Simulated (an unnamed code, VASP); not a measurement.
**InH2N in VASP and in the unnamed code**

```
In N H
1.0
     3.72144    0.00000    0.00000
    -1.86072    3.06939    0.00000
     0.00000    0.00000   32.00000
In N H
1 1 2
Cartesian
  0.0000 2.0528 16.3811
  1.8607 1.0619 15.6249
  0.0000 1.9694 18.1060
  1.8607 1.0547 14.5980
```

Change from the starting cell: strain along x +0.050, atoms relaxed.

Alike in both runs: functional PBE; dispersion D3(BJ); k mesh 9 × 9 × 1; occupations gaussian, width 0.02 eV; no spin polarisation.

The unnamed code relaxed the structure, and its values are those at the end. VASP's run is a single point on that final structure, the one shown.

|  | VASP | unnamed code |
| --- | --- | --- |
| version | VASP 6.6.1 | unnamed code |
| potentials or method | VASP PAW PBE potentials, release 64 (In_d, N, H), cutoff 520 eV | scalar-relativistic, plane waves, PAW |
| valence electrons in the cell | 20 | 20 |

```tsv
	VASP	unnamed code	unnamed code less VASP
gap on the k mesh at the Fermi level (eV)	2.05	2.05	+0.005
least direct gap on the mesh (eV)	2.05	2.05	+0.005
rms of the force components (eV/Å)	0.018	0.002	-0.0158
```

The unnamed code's warnings: stress scf threshold loose.
